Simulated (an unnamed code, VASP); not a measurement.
Br in VASP and in the unnamed code

```xyz
4
Lattice="3.3045 -2.1630 0.0000 3.3045 2.1630 0.0000 0.0000 0.0000 9.0938" Properties=species:S:1:pos:R:3 pbc="T T T"
Br    3.3045   -1.4931    1.0685
Br    3.3045    1.4931    8.0252
Br    3.3045    0.6699    3.4784
Br    3.3045   -0.6699    5.6154
```

Alike in both runs: task relaxation of cell and atoms; functional PBE; k mesh 6 × 6 × 2; occupations gaussian, width 0.05 eV; no spin polarisation.

|  | VASP | unnamed code |
| --- | --- | --- |
| version | VASP 6.6.1 | unnamed code |
| potentials or method | VASP PAW PBE potentials, release 64 (Br), cutoff 600 eV | scalar-relativistic, plane waves, PAW |
| valence electrons in the cell | 28 | 28 |

```tsv
	VASP	unnamed code	unnamed code less VASP
gap on the k mesh at the Fermi level, each at its own relaxed structure (eV)	1.37	1.40	+0.029
relaxed volume (Å³/atom)	39.14	36.48	-2.655
relaxed cell length with the largest relative difference (Å)	4.716	4.454	-0.2614
```

One of these differences is far larger than is usual between the two programs; its cause wasn't traced.

Noted on VASP's run: the volume moved by over 15 %.
